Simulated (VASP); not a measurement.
# LaIrPd2 (P1) in VASP: notebook

The runs below take LaIrPd2 through single point, with PBE.

Program: VASP 6.6.1. These are calculated values, not measurements. Logs are shortened: lines on timing, memory, paths and dates and some standing lists are left out, and cuts for length are marked.

### Step 1. The cell of the first run

The typed cell holds 4 atoms: a = 4.153 Å, b = 4.362 Å, c = 4.335 Å, α = 90.33°, β = 89.70°, γ = 87.52°.

### Step 2. Single point, PBE

Input file INCAR:

```
SYSTEM = LaIrPd2
ALGO = Normal
EDIFF = 1E-6
ENCUT = 400
GGA = PE
GGA_COMPAT = .False.
ISIF = 2
ISMEAR = 0
LASPH = .True.
LCHARG = .False.
LMAXMIX = 6
LREAL = .False.
LWAVE = .False.
NBANDS = 28
NELM = 200
PREC = Accurate
SIGMA = 0.1
```

Input file KPOINTS:

```
k-points
0
Gamma
  4 3 3
  0 0 0
```

Input file POSCAR:

```
LaIrPd2
1.0
    4.1521310000      0.0920380000      0.0111240000
    0.0920380000      4.3612870000     -0.0124990000
    0.0111240000     -0.0124990000      4.3347930000
La Ir Pd
1 1 2
Direct
    1.0010149688      0.0320624231      0.9680650166
    0.9776391553      0.4955607102      0.5255968982
    0.5174675819      0.0391972356      0.4595628019
    0.5381093160      0.4965389588      0.0103537383
```

Potentials or basis: VASP PAW PBE potentials, release 64 (La, Ir, Pd).

Command:

```console
$ cat potpaw_PBE.64/La/POTCAR potpaw_PBE.64/Ir/POTCAR potpaw_PBE.64/Pd/POTCAR > POTCAR
$ mpirun -np 1 vasp_std > vasp.out
```

OUTCAR:

```text
SYSTEM = LaIrPd2
   EDIFF = 1E-6
   ENCUT = 400
   GGA = PE
   ISIF = 2
   ISMEAR = 0
   LASPH = .True.
   LREAL = .False.
   NELM = 200
   PREC = Accurate

 ion  position               nearest neighbor table
   1  0.001  0.032  0.968-   4 2.74   2 2.79   3 2.92   3 2.99   2 3.02   3 3.03   3 3.07   4 3.08
                             4 3.09   2 3.14   4 3.17   2 3.38
   2  0.978  0.496  0.526-   4 2.78   1 2.79   3 2.83   4 2.89   3 2.94   3 3.00   1 3.02   1 3.14
                             4 3.14   4 3.22   3 3.35   1 3.38
   3  0.517  0.039  0.460-   4 2.80   2 2.83   1 2.92   2 2.94   1 2.99   2 3.00   1 3.03   4 3.05
                             1 3.07   4 3.11   2 3.35   4 3.37
   4  0.538  0.497  0.010-   1 2.74   2 2.78   3 2.80   2 2.89   3 3.05   1 3.08   1 3.09   3 3.11
                             2 3.14   1 3.17   2 3.22   3 3.37

  LATTYP: Found a triclinic cell.
 ALAT       =     4.3622759558
 B/A-ratio  =     1.4102352147
 C/A-ratio  =     0.9937072613
 COS(alpha) =     0.0005403774
 COS(beta)  =     0.0056938211
 COS(gamma) =     0.7382943990

  Lattice vectors:

 A1 = (   0.0920380000,   4.3612870000,  -0.0124990000)
 A2 = (   4.2441690000,   4.4533250000,  -0.0013750000)
 A3 = (  -0.0111240000,   0.0124990000,  -4.3347930000)

Analysis of symmetry for initial positions (statically):
=====================================================================
 Subroutine PRICEL returns:
 Original cell was already a primitive cell.

 Routine SETGRP: Setting up the symmetry group for a
 triclinic supercell.

 Subroutine GETGRP returns: Found  1 space group operations
 (whereof  1 operations were pure point group operations)
 out of a pool of  2 trial point group operations.

The static configuration has the point symmetry C_1 .

Analysis of symmetry for dynamics (positions and initial velocities):
=====================================================================
 Subroutine PRICEL returns:
 Original cell was already a primitive cell.

 Routine SETGRP: Setting up the symmetry group for a
 triclinic supercell.

 Subroutine GETGRP returns: Found  1 space group operations
 (whereof  1 operations were pure point group operations)
 out of a pool of  2 trial point group operations.

The dynamic configuration has the point symmetry C_1 .

 Subroutine INISYM returns: Found  1 space group operations
 (whereof  1 operations are pure point group operations),
 and found     1 'primitive' translations

----------------------------------------------------------------------------------------

                                     Primitive cell

  volume of cell :      78.4593

  direct lattice vectors                    reciprocal lattice vectors
     4.152131000  0.092038000  0.011124000     0.240954637 -0.005086777 -0.000633008
     0.092038000  4.361287000 -0.012499000    -0.005086777  0.229399397  0.000674507
     0.011124000 -0.012499000  4.334793000    -0.000633008  0.000674507  0.230695093

  length of vectors
     4.153165850  4.362275956  4.334825293     0.241009156  0.229456779  0.230696947

  position of ions in fractional coordinates (direct lattice)
     0.001014969  0.032062423  0.968065017
     0.977639155  0.495560710  0.525596898
     0.517467582  0.039197236  0.459562802
     0.538109316  0.496538959  0.010353738

  ion indices of the primitive-cell ions
   primitive index   ion index
                 1           1
                 2           2
                 3           3
                 4           4

----------------------------------------------------------------------------------------

 KPOINTS: k-points

Automatic generation of k-mesh.
 Grid dimensions read from file:
 generate k-points for:    4    3    3

 Generating k-lattice:

  Cartesian coordinates                     Fractional coordinates (reciprocal lattice)
     0.060238659 -0.001271694 -0.000158252     0.250000000  0.000000000  0.000000000
    -0.001695592  0.076466466  0.000224836    -0.000000000  0.333333333  0.000000000
    -0.000211003  0.000224836  0.076898364     0.000000000  0.000000000  0.333333333

  Length of vectors
     0.060252289  0.076485593  0.076898982

  Shift w.r.t. Gamma in fractional coordinates (k-lattice)
     0.000000000  0.000000000  0.000000000

 Subroutine IBZKPT returns following result:
 ===========================================

 Found     19 irreducible k-points:

 Following reciprocal coordinates:
            Coordinates               Weight
  0.000000  0.000000  0.000000      1.000000
  0.250000  0.000000  0.000000      2.000000
  0.500000  0.000000  0.000000      1.000000
 -0.000000  0.333333 -0.000000      2.000000
  0.250000  0.333333 -0.000000      2.000000
  0.500000  0.333333  0.000000      2.000000
[... 11 lines left out ...]
  0.500000 -0.333333  0.333333      2.000000
 -0.250000 -0.333333  0.333333      2.000000
   k-points           NKPTS =     19   k-points in BZ     NKDIM =     19   number of bands    NBANDS=     28
   number of dos      NEDOS =    301   number of ions     NIONS =      4
   total plane-waves  NPLWV =  21952
   dimension x,y,z NGX =    28 NGY =   28 NGZ =   28
   dimension x,y,z NGXF=    56 NGYF=   56 NGZF=   56
   ions per type =               1   1   2
   NGX,Y,Z   is equivalent  to a cutoff of  11.21, 10.67, 10.74 a.u.
   NGXF,Y,Z  is equivalent  to a cutoff of  22.42, 21.34, 21.48 a.u.
 SYSTEM =  LaIrPd2
   PREC   = accura    normal or accurate (medium, high low for compatibility)
   ISTART =      0    job   : 0-new  1-cont  2-samecut
   ICHARG =      2    charge: 1-file 2-atom 10-const
   ISPIN  =      1    spin polarized calculation?
   LNONCOLLINEAR =      F non collinear calculations
   LSORBIT =      F    spin-orbit coupling
   LASPH  =      T    aspherical Exc in radial PAW
   ENCUT  =  400.0 eV  29.40 Ry    5.42 a.u.   6.77  7.11  7.07*2*pi/ulx,y,z
   NELM   =    200;   NELMIN=  2; NELMDL= -5     # of ELM steps
   EDIFF  = 0.1E-05   stopping-criterion for ELM
   LREAL  =      F    real-space projection
   EDIFFG = 0.1E-04   stopping-criterion for IOM
   NSW    =      0    number of steps for IOM
   IBRION =     -1    ionic relax: 0-MD 1-quasi-New 2-CG
   NFREE  =      0    steps in history (QN), initial steepest desc. (CG)
   ISIF   =      2    stress and relaxation
   ISYM   =      2    0-nonsym 1-usesym 2-fastsym
   POTIM  = 0.5000    time-step for ionic-motion
   TEBEG  =    0.0;   TEEND  =   0.0 temperature during run
   PSTRESS=    0.0 pullay stress
   NELECT =      40.0000    total number of electrons
   NUPDOWN=      -1.0000    fix difference up-down
   EMIN   =  10.00;   EMAX   =-10.00  energy-range for DOS
   EFERMI =   0.00;   METHOD = LEGACY
   ISMEAR =     0;   SIGMA  =   0.10  broadening in eV -4-tet -1-fermi 0-gaus
   EFERMI_NEDOS =   21; number of points for ismear=-14 and -15
   IALGO  =     38    algorithm
   IMIX   =      4    mixing-type and parameters
     AMIX     =   0.40;   BMIX     =  1.00
     AMIX_MAG =   1.60;   BMIX_MAG =  1.00
  volume/ion in A,a.u.               =      19.61       132.37
  Fermi-wavevector in a.u.,A,eV,Ry     =   1.307816  2.471415 23.271183  1.710384
  Thomas-Fermi vector in A             =   2.438525
   LORBIT       =      0    0 simple, 1 ext, 2 COOP (PROOUT), +10 PAW based schemes
   GGA     = PE    functional components
   LHFCALC =     F    Hartree Fock is set to
   AEXX    =    0.0000 exact exchange contribution
   IVDW    =     0    specifies the selected vdW correction
   LEPSILON=     F    determine dielectric tensor
   LRPA    =     F    only Hartree local field effects (RPA)
 non-spin polarized calculation
 Gauss-broadening in eV      SIGMA  =   0.10
  energy-cutoff  :      400.00
  volume of cell :       78.46
 maximum number of plane-waves:      1434
   NGX = 13   NGY = 15   NGZ = 15

 number of electron      40.0000008 magnetization

 Free energy of the ion-electron system (eV)
  ---------------------------------------------------
  ext. energy  EPLUGINS =         0.00000000
  ---------------------------------------------------
  free energy    TOTEN  =       -25.63191286 eV

  energy without entropy =      -25.60954246  energy(sigma->0) =      -25.62072766

 E-fermi :   8.4422     XC(G=0): -11.8637

 val. band max:        8.4368678611   @ k =   0.0000  -0.3333   0.3333
 cond. band min:       8.4908756535   @ k =  -0.0000   0.0000   0.3333
 fundamental gap:      0.0540077925
 Fermi energy:         8.4422449511

 k-point     1 :       0.0000    0.0000    0.0000
  band No.  band energies     occupation
      1     -22.8365      2.00000
      2      -6.7686      2.00000
      3      -6.7114      2.00000
      4      -6.6477      2.00000
      5       2.7168      2.00000
      6       3.9993      2.00000
[... 20 lines left out ...]
     27      11.9418      0.00000
     28      12.1798      0.00000

 k-point     2 :       0.2500    0.0000    0.0000
  band No.  band energies     occupation
      1     -22.8210      2.00000
      2      -6.9612      2.00000
      3      -6.7563      2.00000
      4      -6.7043      2.00000
      5       3.4148      2.00000
      6       4.4909      2.00000
[... 20 lines left out ...]
     27      12.1154      0.00000
     28      12.2344      0.00000

 k-point     3 :       0.5000    0.0000    0.0000
  band No.  band energies     occupation
      1     -22.8053      2.00000
      2      -7.1939      2.00000
      3      -6.7766      2.00000
      4      -6.7255      2.00000
      5       4.6287      2.00000
      6       4.9177      2.00000
[... 20 lines left out ...]
     27      12.1689      0.00000
     28      12.2132      0.00000

 k-point     4 :      -0.0000    0.3333   -0.0000
  band No.  band energies     occupation
      1     -22.8204      2.00000
      2      -7.0344      2.00000
      3      -6.7381      2.00000
      4      -6.7037      2.00000
      5       3.8170      2.00000
      6       4.6073      2.00000
[... 423 lines left out ...]
     27      12.2225      0.00000
     28      12.2664      0.00000

 k-point    18 :       0.5000   -0.3333    0.3333
  band No.  band energies     occupation
      1     -22.7916      2.00000
      2      -7.0546      2.00000
      3      -6.9285      2.00000
      4      -6.8224      2.00000
      5       4.1443      2.00000
      6       4.5218      2.00000
[... 20 lines left out ...]
     27      12.1621      0.00000
     28      12.2372      0.00000

 k-point    19 :      -0.2500   -0.3333    0.3333
  band No.  band energies     occupation
      1     -22.8009      2.00000
      2      -6.9726      2.00000
      3      -6.9192      2.00000
      4      -6.8340      2.00000
      5       4.2224      2.00000
      6       4.7114      2.00000
[... 20 lines left out ...]
     27      12.1848      0.00000
     28      12.2633      0.00000

------------------------ aborting loop because EDIFF is reached ----------------------------------------

  FORCE on cell =-STRESS in cart. coord.  units (eV):
  Direction    XX          YY          ZZ          XY          YZ          ZX
  --------------------------------------------------------------------------------------
  -------------------------------------------------------------------------------------
  Total       -0.8517270     -1.8775568     -1.2556972     -0.7822484     -0.6823889     -0.5210203
  in kB      -17.3926945    -38.3406542    -25.6419673    -15.9739047    -13.9347238    -10.6394969
  external PRESSURE =     -27.1251053 kB  Pullay stress =       0.0000000 kB

 VOLUME and BASIS-vectors are now :
 -----------------------------------------------------------------------------
  energy-cutoff  :      400.00
  volume of cell :       78.46
      direct lattice vectors                 reciprocal lattice vectors
     4.152131000  0.092038000  0.011124000     0.240954637 -0.005086777 -0.000633008
     0.092038000  4.361287000 -0.012499000    -0.005086777  0.229399397  0.000674507
     0.011124000 -0.012499000  4.334793000    -0.000633008  0.000674507  0.230695093

 POSITION                                       TOTAL-FORCE (eV/Angst)
 -----------------------------------------------------------------------------------
      0.01793      0.12783      4.19597         0.792773     -1.063533      0.450159
      4.11074      2.24469      2.28303         0.547767      0.604797     -0.995854
      2.15731      0.21283      1.99738        -0.349329     -0.394515      0.560779
      2.28012      2.21495      0.04466        -0.991211      0.853250     -0.015084
 -----------------------------------------------------------------------------------
    total drift:                                0.000261     -0.000450      0.000662

  FREE ENERGIE OF THE ION-ELECTRON SYSTEM (eV)
  ---------------------------------------------------
  free  energy   TOTEN  =       -25.6319128572 eV

  energy  without entropy=      -25.6095424624  energy(sigma->0) =      -25.62072766
```

Run time: 38 s. Hardware: 1 thread of Intel Xeon 8481C, shared host; peak memory 0.19 GiB.

What came out:

```
Free energy            : -25.6319 eV
Pressure               : -2.7 GPa
Largest force          : 1.401 eV/Å
Band gap on the k mesh : zero (bands 20 and 21 overlap by 0.86 eV)
```

Forces in eV/Å, atoms in the order of the input:
```
La   0.793 -1.064  0.450
Ir   0.548  0.605 -0.996
Pd  -0.349 -0.395  0.561
Pd  -0.991  0.853 -0.015
```

Stress tensor (GPa, compression positive):
```
-1.74 -1.60 -1.06
-1.60 -3.83 -1.39
-1.06 -1.39 -2.56
```

Levels at points of the mesh, in eV from the Fermi level:
```tsv
k point	band 17	band 18	band 19	band 20	band 21	band 22	band 23	band 24
(0.00, 0.00, 0.00)	-0.38	-0.23	0.46	0.62	2.74	2.88	3.16	3.35
(0.50, 0.00, 0.00)	-1.52	-1.09	-1.05	-0.61	-0.24	2.33	2.64	3.36
```

Caveat: the k points lie up to 0.48 Å⁻¹ apart, too coarse for converged energies and pressures of a metal; spin-orbit coupling is left out, which moves the levels of the heavy elements; forces of over 1 eV/Å act on the atoms, so gaps and moduli don't describe the material at rest.

[end of part 1 of 2]

The gap in the log of VASP goes by the Fermi energy; the results here count the filled bands.